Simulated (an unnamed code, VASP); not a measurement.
# One calculation of Hf2ZrS6, two programs

File INCAR:

```
SYSTEM = Hf2ZrS6
ALGO     = Normal         ! electronic algorithm
EDIFF    = 1E-7           ! SCF threshold, eV
EDIFFG   = -0.04          ! ionic threshold
ENCUT    = 600            ! plane-wave cutoff, eV
GGA      = PE             ! functional
IBRION   = 2              ! ionic algorithm
ISIF     = 3              ! what is computed and relaxed
ISMEAR   = 0              ! smearing method
LASPH    = .TRUE.         ! aspherical terms in the spheres
LCHARG   = .FALSE.        ! write CHGCAR
LREAL    = .FALSE.        ! projectors in reciprocal space
LWAVE    = .FALSE.        ! write WAVECAR
NELM     = 60             ! most SCF steps
NSW      = 90             ! ionic steps
PREC     = Accurate       ! precision mode
SIGMA    = 0.1            ! smearing width, eV
```

File KPOINTS:

```
k-points
0
G
  6 6 1
  0 0 0
```

Contents of POSCAR:

```
Hf2ZrS6
1.0
    3.5770468100      0.0000000000      0.0000000000
   -1.7885234100      3.0978134100      0.0000000000
    0.0000000000      0.0000000000     17.8541448300
Zr Hf S
1 2 6
Direct
    0.0000000000      0.0000000000      0.5000000000
    0.0000000000      0.0000000000      0.8333333300
    0.0000000000      0.0000000000      0.1666666700
    0.6666666700      0.3333333300      0.0879840300
    0.6666666700      0.3333333300      0.4213173600
    0.6666666700      0.3333333300      0.7546506900
    0.3333333300      0.6666666700      0.9120159700
    0.3333333300      0.6666666700      0.2453493100
    0.3333333300      0.6666666700      0.5786826400
```

Input for the unnamed code:

```yaml
crystal:
  lattice:
    - [3.57704681, 0.0, 0.0]
    - [-1.78852341, 3.09781341, 0.0]
    - [0.0, 0.0, 17.85414483]
  atoms:
    - { symbol: Zr, position: [0.0, 0.0, 0.5] }
    - { symbol: Hf, position: [0.0, 0.0, 0.83333333] }
    - { symbol: Hf, position: [0.0, 0.0, 0.16666667] }
    - { symbol: S, position: [0.66666667, 0.33333333, 0.08798403] }
    - { symbol: S, position: [0.66666667, 0.33333333, 0.42131736] }
    - { symbol: S, position: [0.66666667, 0.33333333, 0.75465069] }
    - { symbol: S, position: [0.33333333, 0.66666667, 0.91201597] }
    - { symbol: S, position: [0.33333333, 0.66666667, 0.24534931] }
    - { symbol: S, position: [0.33333333, 0.66666667, 0.57868264] }
basis:
  ecutwfc: 420
kpoints:
  mp_grid: { grid: [6, 6, 1] }
hamiltonian:
  xc: pbe
scf:
  occupations: { method: gaussian, width: 0.1 }
  lower_state_search: "off"
output:
  forces: true
  stress: true
  eigenvalues: true
relax:
  adjacent_minimum: "off"
  f_tol: 0.04
  max_steps: 70
  cell: { stress_tol: 0.4 }
```

Alike in both runs: task relaxation of cell and atoms; functional PBE; k mesh 6 × 6 × 1; occupations gaussian, width 0.1 eV; no spin polarisation.

|  | VASP | unnamed code |
| --- | --- | --- |
| version | VASP 6.6.1 | unnamed code |
| potentials or method | VASP PAW PBE potentials, release 64 (Zr_sv, Hf_pv, S) | scalar-relativistic, plane waves, PAW |
| plane-wave cutoff (eV) | 600 | 420 |
| valence electrons in the cell | 68 | 100 |

```csv
,VASP,unnamed code,unnamed code less VASP
"gap on the k mesh at the Fermi level, each at its own relaxed structure (eV)",1.12,1.12,+0.002
relaxed volume (Å³/atom),25.67,25.48,-0.188
relaxed length of the cell vector where the two differ most in proportion (Å),19.899,19.715,-0.1840
```

VASP's potentials hold 68 valence electrons a cell and the unnamed code's 100, so a difference there can come from the potentials and not from the codes.

Neither program's run includes spin-orbit coupling. Noted on VASP's run: the volume moved by over 15 %.

Run times:

- unnamed code: 40 s of wall time on 1 thread of an Arm Neoverse V2, started by `dft run input.yaml --threads 1 --pin off --max-ram 2560MiB --backend cpu --events-out ev --progress --plain --runs-dir out`.

Each time is that of a single run on a host shared with other jobs, which can slow it. The unnamed code's time covers its whole relaxation, of 7 steps. The unnamed code was a development build.
